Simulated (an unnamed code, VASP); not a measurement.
# Two plane-wave programs on TiRe3

File POSCAR:

```
TiRe3
1.0
    3.8326459062      0.0000000000      0.0000000000
    0.0000000000      3.8326459062      0.0000000000
    0.0000000000      0.0000000000      3.8326459062
Ti Re
1 3
Direct
    0.0000000000      0.0000000000      0.0000000000
    0.0000000000      0.5000000000      0.5000000000
    0.5000000000      0.0000000000      0.5000000000
    0.5000000000      0.5000000000      0.0000000000
```

The input INCAR.step1:

```
PREC = Accurate
ENCUT = 600
ISMEAR = 0
SIGMA = 0.1
LREAL = F
LASPH = T
NELM = 60
GGA = PE
ALGO = Normal
EDIFF = 1E-4
LWAVE = T
LCHARG = F
```

INCAR.step2

```
PREC = Accurate
ENCUT = 600
EDIFF = 1E-7
ISMEAR = 0
SIGMA = 0.1
LREAL = F
LASPH = T
NELM = 60
ALGO = Normal
ISIF = 3
LWAVE = F
LCHARG = F
METAGGA = R2SCAN
LMIXTAU = T
IBRION = 2
NSW = 90
EDIFFG = -0.04
ISTART = 1
```

File KPOINTS:

```
Automatic mesh
0
Gamma
  4 4 4
```

Input for the unnamed code:

```yaml
crystal:
  lattice:
    - [3.8326459062, 0.0, 0.0]
    - [0.0, 3.8326459062, 0.0]
    - [0.0, 0.0, 3.8326459062]
  atoms:
    - { symbol: Ti, position: [0.0, 0.0, 0.0] }
    - { symbol: Re, position: [0.0, 0.5, 0.5] }
    - { symbol: Re, position: [0.5, 0.0, 0.5] }
    - { symbol: Re, position: [0.5, 0.5, 0.0] }
basis:
  ecutwfc: 500
kpoints:
  mp_grid: { grid: [4, 4, 4] }
hamiltonian:
  xc: r2scan
scf:
  occupations: { method: gaussian, width: 0.1 }
  lower_state_search: "off"
output:
  forces: true
  stress: true
  eigenvalues: true
relax:
  adjacent_minimum: "off"
  f_tol: 0.04
  max_steps: 70
  cell: { stress_tol: 0.4 }
```

Alike in both runs: task relaxation of cell and atoms; functional r2SCAN; k mesh 4 × 4 × 4; occupations gaussian, width 0.1 eV; no spin polarisation.

|  | VASP | unnamed code |
| --- | --- | --- |
| version | VASP 6.6.1 | unnamed code |
| potentials or method | VASP PAW PBE potentials, release 64 (Ti_sv, Re) | scalar-relativistic, plane waves, PAW |
| plane-wave cutoff (eV) | 600 | 500 |
| valence electrons in the cell | 33 | 57 |

The unnamed code gave:

```
gap on the k mesh at the Fermi level, each at its own relaxed structure (eV)  : none
relaxed volume (Å³/atom)                                                      : 15.02
relaxed length of the cell vector where the two differ most in proportion (Å) : 3.916
```

What did VASP give for the same quantities?

gap on the k mesh at the Fermi level, each at its own relaxed structure (eV): none; relaxed volume (Å³/atom): 15.03; relaxed length of the cell vector where the two differ most in proportion (Å): 3.918.

VASP's potentials were made for PBE, not for r2SCAN. A gap of «none» marks a metal or a gap that the smearing closes. VASP's potentials hold 33 valence electrons a cell and the unnamed code's 57, so a difference there can come from the potentials and not from the codes.

The k mesh is coarse, so the values compare programs but aren't converged. Neither program's run includes spin-orbit coupling.

Time and hardware:

|  | unnamed code | VASP |
| --- | --- | --- |
| wall time | 20 s | not given |
| run on | 1 thread | 1 core |
| processor | Arm Neoverse V2 | Intel Xeon Platinum 8488C (Sapphire Rapids) |
| launch command | `dft run input.yaml --threads 1 --pin off --max-ram 2560MiB --backend cpu --events-out ev --progress --plain --runs-dir out` | `mpirun -np 1 vasp_std > vasp.out` |

Each run was timed once on a host shared with other jobs, which can slow it. The unnamed code's time covers its whole relaxation, of 5 steps. The unnamed code was a development build.
